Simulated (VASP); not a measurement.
# W (Fm-3m) in VASP: further runs, part 3 of 3

VASP 6.6.1.

## 6. Electric field gradients, PBE (16.94 Å³/atom)

This run uses another cell than the first one, of 16.94 Å³/atom.

The input, INCAR:

```
SYSTEM = W
ALGO = Normal ; EDIFF = 1E-8
ENCUT = 400 ; GGA = PE
GGA_COMPAT = .False. ; ISIF = 2
ISMEAR = -1 ; LASPH = .True.
LCHARG = .False. ; LEFG = .True.
LREAL = .False. ; LWAVE = .False.
NBANDS = 13 ; NELM = 120
PREC = Accurate ; SIGMA = 0.05
```

The input, KPOINTS:

```
k-points
0
Gamma
  16 16 16
  0 0 0
```

The input, POSCAR:

```
W
1.0
    0.0000000000      2.0382955658      2.0382955658
    2.0382955658      0.0000000000      2.0382955658
    2.0382955658      2.0382955658      0.0000000000
W
1
Direct
    0.0000000000      0.0000000000      0.0000000000
```

Potentials or basis: VASP PAW PBE potentials, release 64 (W_sv).

On the command line:

```bash
$ cat potpaw_PBE.64/W_sv/POTCAR > POTCAR
$ mpirun -np 1 vasp_std > vasp.out
```

OUTCAR:

```text
SYSTEM = W
   EDIFF = 1E-8
   ENCUT = 400
   GGA = PE
   ISIF = 2
   ISMEAR = -1
   LASPH = .True.
   LREAL = .False.
   NELM = 120
   PREC = Accurate

 ion  position               nearest neighbor table
   1  0.000  0.000  0.000-

  LATTYP: Found a face centered cubic cell.
 ALAT       =     4.0765911316

  Lattice vectors:

 A1 = (   0.0000000000,   2.0382955658,   2.0382955658)
 A2 = (   2.0382955658,   0.0000000000,   2.0382955658)
 A3 = (   2.0382955658,   2.0382955658,   0.0000000000)

Analysis of symmetry for initial positions (statically):
=====================================================================
 Subroutine PRICEL returns:
 Original cell was already a primitive cell.

 Routine SETGRP: Setting up the symmetry group for a
 face centered cubic supercell.

 Subroutine GETGRP returns: Found 48 space group operations
 (whereof 48 operations were pure point group operations)
 out of a pool of 48 trial point group operations.

The static configuration has the point symmetry O_h .

Analysis of symmetry for dynamics (positions and initial velocities):
=====================================================================
 Subroutine PRICEL returns:
 Original cell was already a primitive cell.

 Routine SETGRP: Setting up the symmetry group for a
 face centered cubic supercell.

 Subroutine GETGRP returns: Found 48 space group operations
 (whereof 48 operations were pure point group operations)
 out of a pool of 48 trial point group operations.

The dynamic configuration has the point symmetry O_h .

 Subroutine INISYM returns: Found 48 space group operations
 (whereof 48 operations are pure point group operations),
 and found     1 'primitive' translations

----------------------------------------------------------------------------------------

                                     Primitive cell

  volume of cell :      16.9368

  direct lattice vectors                    reciprocal lattice vectors
     0.000000000  2.038295566  2.038295566    -0.245302992  0.245302992  0.245302992
     2.038295566  0.000000000  2.038295566     0.245302992 -0.245302992  0.245302992
     2.038295566  2.038295566  0.000000000     0.245302992  0.245302992 -0.245302992

  length of vectors
     2.882585233  2.882585233  2.882585233     0.424877245  0.424877245  0.424877245

  position of ions in fractional coordinates (direct lattice)
     0.000000000  0.000000000  0.000000000

  ion indices of the primitive-cell ions
   primitive index   ion index
                 1           1

----------------------------------------------------------------------------------------

 KPOINTS: k-points

Automatic generation of k-mesh.
 Grid dimensions read from file:
 generate k-points for:   16   16   16

 Generating k-lattice:
[... 65 lines left out ...]
   NSW    =      0    number of steps for IOM
   IBRION =     -1    ionic relax: 0-MD 1-quasi-New 2-CG
   NFREE  =      0    steps in history (QN), initial steepest desc. (CG)
   ISIF   =      2    stress and relaxation
   ISYM   =      2    0-nonsym 1-usesym 2-fastsym
   POTIM  = 0.5000    time-step for ionic-motion
   TEBEG  =    0.0;   TEEND  =   0.0 temperature during run
   PSTRESS=    0.0 pullay stress
   NELECT =      14.0000    total number of electrons
   NUPDOWN=      -1.0000    fix difference up-down
   EMIN   =  10.00;   EMAX   =-10.00  energy-range for DOS
   EFERMI =   0.00;   METHOD = LEGACY
   ISMEAR =    -1;   SIGMA  =   0.05  broadening in eV -4-tet -1-fermi 0-gaus
   EFERMI_NEDOS =   21; number of points for ismear=-14 and -15
   IALGO  =     38    algorithm
   IMIX   =      4    mixing-type and parameters
     AMIX     =   0.40;   BMIX     =  1.00
     AMIX_MAG =   1.60;   BMIX_MAG =  1.00
  volume/ion in A,a.u.               =      16.94       114.30
  Fermi-wavevector in a.u.,A,eV,Ry     =   1.536410  2.903393 32.117294  2.360555
  Thomas-Fermi vector in A             =   2.643062
   LORBIT       =      0    0 simple, 1 ext, 2 COOP (PROOUT), +10 PAW based schemes
   GGA     = PE    functional components
   LHFCALC =     F    Hartree Fock is set to
   AEXX    =    0.0000 exact exchange contribution
   IVDW    =     0    specifies the selected vdW correction
   LEPSILON=     F    determine dielectric tensor
   LRPA    =     F    only Hartree local field effects (RPA)
 non-spin polarized calculation
  energy-cutoff  :      400.00
  volume of cell :       16.94
 maximum number of plane-waves:       331
   NGX =  9   NGY =  9   NGZ =  9

 number of electron      14.0000003 magnetization

 Free energy of the ion-electron system (eV)
  ---------------------------------------------------
  ext. energy  EPLUGINS =         0.00000000
  ---------------------------------------------------
  free energy    TOTEN  =       -12.46431876 eV

  energy without entropy =      -12.45285835  energy(sigma->0) =      -12.45858855

 E-fermi :  10.0725     XC(G=0): -13.2602

 val. band max:       10.0661179120   @ k =  -0.4375   0.3750   0.0625
 cond. band min:      10.0832756861   @ k =   0.1875   0.1250   0.0625
 fundamental gap:      0.0171577741
 Fermi energy:        10.0725341024

 k-point     1 :       0.0000    0.0000    0.0000
  band No.  band energies     occupation
      1     -63.6701      2.00000
      2     -27.3382      2.00000
      3     -27.3382      2.00000
      4     -27.3382      2.00000
      5       1.2345      2.00000
      6       9.5432      1.99995
      7       9.5432      1.99995
      8       9.5432      1.99995
      9      12.5301      0.00000
     10      12.5301      0.00000
     11      22.8073      0.00000
     12      27.8700      0.00000
     13      27.8700      0.00000
[... 354 lines left out ...]
  band No.  band energies     occupation
      1     -63.6610      2.00000
      2     -27.4381      2.00000
      3     -27.3676      2.00000
      4     -27.3454      2.00000
      5       1.6692      2.00000
      6       9.2022      2.00000
      7       9.7315      1.99782
      8       9.7718      1.99512
      9      12.1922      0.00000
     10      12.5351      0.00000
     11      23.6620      0.00000
     12      26.4918      0.00000
     13      28.1774      0.00000

 [... further k-points ...]
[... 5 lines left out ...]
  --------------------------------------------------------------------------------------
  -------------------------------------------------------------------------------------
  Total       -0.7948490     -0.7948490     -0.7948490      0.0000000      0.0000000      0.0000000
  in kB      -75.1906349    -75.1906349    -75.1906349      0.0000000      0.0000000      0.0000000
  external PRESSURE =     -75.1906349 kB  Pullay stress =       0.0000000 kB

 VOLUME and BASIS-vectors are now :
 -----------------------------------------------------------------------------
  energy-cutoff  :      400.00
  volume of cell :       16.94
      direct lattice vectors                 reciprocal lattice vectors
     0.000000000  2.038295566  2.038295566    -0.245302992  0.245302992  0.245302992
     2.038295566  0.000000000  2.038295566     0.245302992 -0.245302992  0.245302992
     2.038295566  2.038295566  0.000000000     0.245302992  0.245302992 -0.245302992

 POSITION                                       TOTAL-FORCE (eV/Angst)
 -----------------------------------------------------------------------------------
      0.00000      0.00000      0.00000        -0.000000     -0.000000      0.000000
 -----------------------------------------------------------------------------------
    total drift:                                0.000000      0.000000      0.000000

  FREE ENERGIE OF THE ION-ELECTRON SYSTEM (eV)
  ---------------------------------------------------
  free  energy   TOTEN  =       -12.4643187576 eV

  energy  without entropy=      -12.4528583469  energy(sigma->0) =      -12.45858855

 Electric field gradients (V/A^2)
---------------------------------------------------------------------
 ion       V_xx      V_yy      V_zz      V_xy      V_xz      V_yz
---------------------------------------------------------------------
   1       0.000     0.000     0.000     0.000     0.000     0.000
---------------------------------------------------------------------

 Electric field gradients after diagonalization (V/A^2)
 (convention: |V_zz| > |V_xx| > |V_yy|)
----------------------------------------------------------------------
 ion       V_xx      V_yy      V_zz     asymmetry (V_yy - V_xx)/ V_zz
----------------------------------------------------------------------
   1      -0.000    -0.000     0.000       0.000
----------------------------------------------------------------------

           NMR quadrupolar parameters

 Cq : quadrupolar parameter    Cq=e*Q*V_zz/h
 eta: asymmetry parameters     (V_yy - V_xx)/ V_zz
 Q  : nuclear electric quadrupole moment in mb (millibarn)
----------------------------------------------------------------------
 ion       Cq(MHz)       eta       Q (mb)
----------------------------------------------------------------------
   1       0.000       0.000       1.000
----------------------------------------------------------------------
```

OSZICAR:

```text
N       E                     dE             d eps       ncg     rms          rms(c)
DAV:   1     0.733190659606E+02    0.73319E+02   -0.64438E+03  3806   0.102E+03
DAV:   2    -0.116815252415E+02   -0.85001E+02   -0.81958E+02  4205   0.278E+02
DAV:   3    -0.131107759685E+02   -0.14293E+01   -0.14236E+01  4140   0.360E+01
DAV:   4    -0.131169125012E+02   -0.61365E-02   -0.61364E-02  4230   0.258E+00
DAV:   5    -0.131169691297E+02   -0.56629E-04   -0.56628E-04  4210   0.232E-01    0.179E+01
DAV:   6    -0.125915696810E+02    0.52540E+00   -0.46428E-01  4020   0.892E+00    0.671E+00
DAV:   7    -0.124684766980E+02    0.12309E+00   -0.20981E-01  4205   0.564E+00    0.611E-01
DAV:   8    -0.124643857673E+02    0.40909E-02   -0.40924E-03  3815   0.821E-01    0.810E-02
DAV:   9    -0.124643185407E+02    0.67227E-04   -0.12290E-04  4433   0.125E-01    0.353E-02
DAV:  10    -0.124643182379E+02    0.30279E-06   -0.11349E-05  4035   0.428E-02    0.321E-03
DAV:  11    -0.124643188761E+02   -0.63822E-06   -0.20638E-07  3975   0.548E-03    0.615E-04
DAV:  12    -0.124643187364E+02    0.13973E-06   -0.53372E-09  3040   0.841E-04    0.501E-05
DAV:  13    -0.124643187522E+02   -0.15783E-07   -0.33204E-10  2085   0.239E-04    0.301E-05
DAV:  14    -0.124643187576E+02   -0.54222E-08   -0.48235E-11  1985   0.892E-05
   1 F= -.12464319E+02 E0= -.12458589E+02  d E =-.114604E-01
```

Run time: 34 s. Hardware: 1 thread of Intel Xeon 8481C, shared host; peak memory 0.14 GiB.

What came out:

```yaml
Free_energy: -12.4643 eV
Pressure: -7.5 GPa
Band_gap_on_the_k_mesh: zero (bands 7 and 8 overlap by 3.40 eV)
Largest_electric_field_gradient_by_atom: under 0.05 V/Å² on every atom
```

Levels at points of the mesh, in eV from the Fermi level:
```tsv
k point	band 3	band 4	band 5	band 6	band 7	band 8	band 9	band 10	band 11	band 12
(0.00, 0.00, 0.00)	-37.41	-37.41	-8.84	-0.53	-0.53	-0.53	2.46	2.46	12.73	17.80
(0.50, 0.00, 0.00)	-37.55	-37.55	-5.44	-0.74	-0.74	0.53	4.82	4.82	9.82	12.36
(0.50, 0.50, 0.00)	-37.78	-37.78	-5.28	-4.33	2.87	4.78	5.51	5.51	11.46	11.46
```

Caveat: the cell stands under tension; spin-orbit coupling is left out, which moves the levels of the heavy elements.

## 7. Overview

| cell | smearing | gap on the mesh (eV) | pressure (GPa) |
| --- | --- | --- | --- |
| a = 2.910 Å, angles 60.0°, 1 atom | fermi-dirac 0.05 eV | none | -14.3 |
| a = 2.797 Å, angles 60.0°, 1 atom | fermi-dirac 0.05 eV | none | 20.4 |
| a = 2.883 Å, angles 60.0°, 1 atom | tetrahedron | none | -7.1 |
| a = 2.854 Å, angles 60.0°, 1 atom | fermi-dirac 0.05 eV | none | 0.4 |
| a = 2.883 Å, angles 60.0°, 1 atom | fermi-dirac 0.05 eV | none | -7.5 |

Alike in all rows: task electric field gradients; level PBE; potentials or basis VASP PAW PBE potentials, release 64 (W_sv); no spin polarisation; k mesh 16 × 16 × 16; cutoff (eV) 400.

Caveats: spin-orbit coupling is left out, which moves the levels of the heavy elements; the cell stands under tension (at least some runs); the cell stands under pressure (at least some runs); tetrahedron occupations give inexact forces and stress in metals (at least some runs).

Total energies depend on the potentials used, so only differences within one code and one set of settings carry meaning.

The gap in the log of VASP goes by the Fermi energy; the results here count the filled bands.